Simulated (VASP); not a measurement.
# ScF3 (P4/mmm) in VASP: single point with LDA

Aim: the single point of ScF3 with LDA.

Everything below comes from runs of VASP 6.6.1. Logs are shortened: lines on timing, memory, paths and dates and some standing lists are left out, and cuts for length are marked.

### 1 The cell of the first run

It takes space group P4/mmm (No. 123, tetragonal). The conventional cell has a = 4.359 Å, b = 4.359 Å, c = 3.400 Å, α = 90.00°, β = 90.00°, γ = 90.00°. Sc (site symmetry 4/mmm) has 6 F at 1.70 to 2.18 Å within 2.3 Å. Within 2.9 Å of F (site symmetry mmm) lie 2 Sc at 2.18 Å and 4 F at 2.76 Å. Within 2.3 Å of F (site symmetry 4/mmm) lie 2 Sc at 1.70 Å.

### 2 Single point, LDA

Contents of INCAR:

```
PREC     = Accurate       # precision mode
ENCUT    = 1350           # plane-wave cutoff, eV
EDIFF    = 1E-6           # SCF threshold, eV
ISMEAR   = 0              # smearing method
SIGMA    = 0.05           # smearing width, eV
LREAL    = False          # projectors in reciprocal space
LASPH    = True           # aspherical terms in the spheres
NELM     = 120            # most SCF steps
ALGO     = Normal         # electronic algorithm
ISIF     = 2              # what is computed and relaxed
LWAVE    = False          # write WAVECAR
LCHARG   = True           # write CHGCAR
LELF     = True           # ELF
LVHAR    = True         
NBANDS   = 24             # bands
GGA_COMPAT= False
```

Contents of KPOINTS:

```
regular mesh
0
Gamma
  6 6 6
```

Contents of POSCAR:

```
ScF3
1.0
    4.3589119803      0.0000000000      0.0000000000
    0.0000000000      4.3589119803      0.0000000000
    0.0000000000      0.0000000000      3.3999513446
Sc F
1 3
Direct
    0.0000000000      0.0000000000      0.0000000000
    0.5000000000      0.0000000000      0.0000000000
    0.0000000000      0.5000000000      0.0000000000
    0.0000000000      0.0000000000      0.5000000000
```

Potentials or basis: VASP PAW LDA potentials, release 64 (Sc_sv, F_h).

The run is started by

```bash
cat potpaw_LDA.64/Sc_sv/POTCAR potpaw_LDA.64/F_h/POTCAR > POTCAR
mpirun -np 1 vasp_std > vasp.out
```

OUTCAR:

```text
PREC = Accurate
   ENCUT = 1350
   EDIFF = 1E-6
   ISMEAR = 0
   LREAL = False
   LASPH = True
   NELM = 120
   ISIF = 2

 ion  position               nearest neighbor table
   1  0.000  0.000  0.000-   4 1.70   4 1.70   2 2.18   3 2.18   3 2.18   2 2.18
   2  0.500  0.000  0.000-   1 2.18   1 2.18
   3  0.000  0.500  0.000-   1 2.18   1 2.18
   4  0.000  0.000  0.500-   1 1.70   1 1.70

  LATTYP: Found a simple tetragonal cell.
 ALAT       =     4.3589119803
 C/A-ratio  =     0.7800000000

  Lattice vectors:

 A1 = (   4.3589119803,   0.0000000000,   0.0000000000)
 A2 = (   0.0000000000,   4.3589119803,   0.0000000000)
 A3 = (   0.0000000000,   0.0000000000,   3.3999513446)

Analysis of symmetry for initial positions (statically):
=====================================================================
 Subroutine PRICEL returns:
 Original cell was already a primitive cell.

 Routine SETGRP: Setting up the symmetry group for a
 simple tetragonal supercell.

 Subroutine GETGRP returns: Found 16 space group operations
 (whereof 16 operations were pure point group operations)
 out of a pool of 16 trial point group operations.

The static configuration has the point symmetry D_4h.

Analysis of symmetry for dynamics (positions and initial velocities):
=====================================================================
 Subroutine PRICEL returns:
 Original cell was already a primitive cell.

 Routine SETGRP: Setting up the symmetry group for a
 simple tetragonal supercell.

 Subroutine GETGRP returns: Found 16 space group operations
 (whereof 16 operations were pure point group operations)
 out of a pool of 16 trial point group operations.

The dynamic configuration has the point symmetry D_4h.

 Subroutine INISYM returns: Found 16 space group operations
 (whereof 16 operations are pure point group operations),
 and found     1 'primitive' translations

----------------------------------------------------------------------------------------

                                     Primitive cell

  volume of cell :      64.5995

  direct lattice vectors                    reciprocal lattice vectors
     4.358911980  0.000000000  0.000000000     0.229415048  0.000000000  0.000000000
     0.000000000  4.358911980  0.000000000     0.000000000  0.229415048  0.000000000
     0.000000000  0.000000000  3.399951345     0.000000000  0.000000000  0.294121856

  length of vectors
     4.358911980  4.358911980  3.399951345     0.229415048  0.229415048  0.294121856

[... 86 lines left out ...]
   EDIFFG = 0.1E-04   stopping-criterion for IOM
   NSW    =      0    number of steps for IOM
   IBRION =     -1    ionic relax: 0-MD 1-quasi-New 2-CG
   NFREE  =      0    steps in history (QN), initial steepest desc. (CG)
   ISIF   =      2    stress and relaxation
   ISYM   =      2    0-nonsym 1-usesym 2-fastsym
   POTIM  = 0.5000    time-step for ionic-motion
   TEBEG  =    0.0;   TEEND  =   0.0 temperature during run
   PSTRESS=    0.0 pullay stress
   NELECT =      32.0000    total number of electrons
   NUPDOWN=      -1.0000    fix difference up-down
   EMIN   =  10.00;   EMAX   =-10.00  energy-range for DOS
   EFERMI =   0.00;   METHOD = LEGACY
   ISMEAR =     0;   SIGMA  =   0.05  broadening in eV -4-tet -1-fermi 0-gaus
   EFERMI_NEDOS =   21; number of points for ismear=-14 and -15
   IALGO  =     38    algorithm
   IMIX   =      4    mixing-type and parameters
     AMIX     =   0.40;   BMIX     =  1.00
     AMIX_MAG =   1.60;   BMIX_MAG =  1.00
  volume/ion in A,a.u.               =      16.15       108.98
  Fermi-wavevector in a.u.,A,eV,Ry     =   1.295334  2.447827 22.829091  1.677891
  Thomas-Fermi vector in A             =   2.426861
   LORBIT       =      0    0 simple, 1 ext, 2 COOP (PROOUT), +10 PAW based schemes
   GGA     = CA    functional components
   LHFCALC =     F    Hartree Fock is set to
   AEXX    =    0.0000 exact exchange contribution
   IVDW    =     0    specifies the selected vdW correction
   LEPSILON=     F    determine dielectric tensor
   LRPA    =     F    only Hartree local field effects (RPA)
 non-spin polarized calculation
 Gauss-broadening in eV      SIGMA  =   0.05
  energy-cutoff  :     1350.00
  volume of cell :       64.60
 maximum number of plane-waves:      7332
 NGX is ok and might be reduce to    54

 number of electron      31.9999996 magnetization

 Free energy of the ion-electron system (eV)
  ---------------------------------------------------
  ext. energy  EPLUGINS =         0.00000000
  ---------------------------------------------------
  free energy    TOTEN  =       -26.99574034 eV

  energy without entropy =      -26.99574034  energy(sigma->0) =      -26.99574034

 E-fermi :  -2.4163     XC(G=0):  -8.8576

 val. band max:       -2.7763366934   @ k =   0.5000   0.5000   0.5000
 cond. band min:       2.5470567566   @ k =   0.0000   0.0000   0.0000
 fundamental gap:      5.3233934501
 Fermi energy:        -2.4162806839

 k-point     1 :       0.0000    0.0000    0.0000
  band No.  band energies     occupation
      1     -48.9074      2.00000
      2     -28.8838      2.00000
      3     -27.6816      2.00000
      4     -27.6816      2.00000
      5     -25.8369      2.00000
      6     -21.9352      2.00000
[... 637 lines left out ...]
     23       9.2021      0.00000
     24      11.5759      0.00000

 [... further k-points ...]

------------------------ aborting loop because EDIFF is reached ----------------------------------------

  FORCE on cell =-STRESS in cart. coord.  units (eV):
  Direction    XX          YY          ZZ          XY          YZ          ZX
  --------------------------------------------------------------------------------------
  -------------------------------------------------------------------------------------
  Total       -6.8636333     -6.8636333     29.6342243      0.0000000      0.0000000      0.0000000
  in kB     -170.2298655   -170.2298655    734.9795332      0.0000000      0.0000000      0.0000000
  external PRESSURE =     131.5066007 kB  Pullay stress =       0.0000000 kB

 VOLUME and BASIS-vectors are now :
 -----------------------------------------------------------------------------
  energy-cutoff  :     1350.00
  volume of cell :       64.60
      direct lattice vectors                 reciprocal lattice vectors
     4.358911980  0.000000000  0.000000000     0.229415048  0.000000000  0.000000000
     0.000000000  4.358911980  0.000000000     0.000000000  0.229415048  0.000000000
     0.000000000  0.000000000  3.399951345     0.000000000  0.000000000  0.294121856

 POSITION                                       TOTAL-FORCE (eV/Angst)
 -----------------------------------------------------------------------------------
      0.00000      0.00000      0.00000         0.000000      0.000000      0.000000
      2.17946      0.00000      0.00000         0.000000      0.000000      0.000000
      0.00000      2.17946      0.00000         0.000000      0.000000      0.000000
      0.00000      0.00000      1.69998         0.000000      0.000000      0.000000
 -----------------------------------------------------------------------------------
    total drift:                                0.000000      0.000000      0.000000

  FREE ENERGIE OF THE ION-ELECTRON SYSTEM (eV)
  ---------------------------------------------------
  free  energy   TOTEN  =       -26.9957403430 eV

  energy  without entropy=      -26.9957403430  energy(sigma->0) =      -26.99574034
```

stdout:

```text
POSCAR found type information on POSCAR ScF
 POSCAR found :  2 types and       4 ions
 scaLAPACK will be used
 LDA part: xc-table for (Slater(with rela. corr.)+CA(PZ))
 , standard interpolation
 POSCAR, INCAR and KPOINTS ok, starting setup
 FFT: planning ... GRIDC
 FFT: planning ... GRID_SOFT
 FFT: planning ... GRID
 WAVECAR not read
 entering main loop
```

Wall time 2.3 min (1 thread of Intel Xeon 6975P-C (Granite Rapids), shared host); peak memory 0.42 GiB.

Results:

```yaml
Free_energy: -26.9957 eV
Pressure: 13.2 GPa
Band_gap_on_the_k_mesh: 5.32 eV (least direct gap 5.58 eV)
```

Stress tensor (GPa, compression positive):
```
-17.02   0.00   0.00
  0.00 -17.02   0.00
  0.00   0.00  73.50
```

Caveat: the stress differs along the axes, from -17 to 73 GPa. A k mesh can miss the band edges.
